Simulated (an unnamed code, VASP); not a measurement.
One calculation of WSe2, two programs

The input INCAR:

```
ALGO = Normal
EDIFF = 1E-6
ENCUT = 520
GGA = PE
ISIF = 2
ISMEAR = 0
IVDW = 12
LASPH = T
LCHARG = T
LELF = T
LREAL = F
LVHAR = T
LWAVE = F
NBANDS = 20
NELM = 100
PREC = Accurate
SIGMA = 0.05
```

File KPOINTS:

```
k-points
0
Gamma
  9 9 4
```

Contents of POSCAR:

```
WSe2
1.0
    2.8637019808      0.0000000000      0.0000000000
   -1.4318509904      3.3319440851      0.0000000000
    0.0000000000      0.0000000000      6.6784566964
W Se
1 2
Direct
    0.0000000000      0.0000000000      0.0000000000
    0.3333333333      0.6666666667      0.2405528385
    0.3333333333      0.6666666667      0.7594471615
```

Input for the unnamed code:

```yaml
crystal:
  lattice:
    - [2.8637019808, 0.0, 0.0]
    - [-1.4318509904, 3.3319440851, 0.0]
    - [0.0, 0.0, 6.6784566964]
  atoms:
    - { symbol: W, position: [0.0, 0.0, 0.0] }
    - { symbol: Se, position: [0.3333333333, 0.6666666667, 0.2405528385] }
    - { symbol: Se, position: [0.3333333333, 0.6666666667, 0.7594471615] }
basis:
  ecutwfc: 420
kpoints:
  mp_grid: { grid: [9, 9, 4] }
hamiltonian:
  xc: pbe
  pseudopotentials: { kind: paw, paw: { folder: soft_1 } }
  dispersion: d3bj
scf:
  occupations: { method: gaussian, width: 0.05 }
output:
  forces: true
  stress: true
  eigenvalues: true
```

Change from the starting cell: strain +e along x and -e along y -0.1500, strain +e along z and -e/2 along x and y -0.0467.

Alike in both runs: task single point; functional PBE; dispersion D3(BJ); k mesh 9 × 9 × 4; occupations gaussian, width 0.05 eV; no spin polarisation.

|  | VASP | unnamed code |
| --- | --- | --- |
| version | VASP 6.6.1 | unnamed code |
| potentials or method | VASP PAW PBE potentials, release 64 (W_sv, Se) | scalar-relativistic, plane waves, PAW |
| plane-wave cutoff (eV) | 520 | 420 |
| valence electrons in the cell | 26 | 46 |

|  | VASP | unnamed code | unnamed code less VASP |
| --- | --- | --- | --- |
| gap on the k mesh at the Fermi level (eV) | 0.34 | 0.35 | +0.004 |
| least direct gap on the mesh (eV) | 0.96 | 0.96 | +0.005 |
| pressure (GPa) | 11.5 | 11.1 | -0.39 |
| traceless stress, the component that is largest in VASP (GPa) | 26.04 | 25.98 | -0.057 |
| rms of the force components (eV/Å) | 0.863 | 0.835 | -0.0277 |

Atom by atom the forces differ by 0.030 eV/Å (rms over components). VASP's potentials hold 26 valence electrons a cell and the unnamed code's 46, so a difference there can come from the potentials and not from the codes.

Neither program's run includes spin-orbit coupling.

How long it took:

|  | unnamed code | VASP |
| --- | --- | --- |
| wall time | 24 s | not given |
| run on | 1 thread | 1 core |
| processor | Arm Neoverse N1 | AMD EPYC 7R13 (Zen 3) |
| launch command | `dft run input.yaml --threads 1 --pin off --max-ram 2048MiB --backend cpu --events-out ev --progress --plain --runs-dir out` | `mpirun -np 1 vasp_std > vasp.out` |

Each time is that of a single run on a host shared with other jobs, which can slow it. A time includes anything else that the run computed. The unnamed code was a development build.
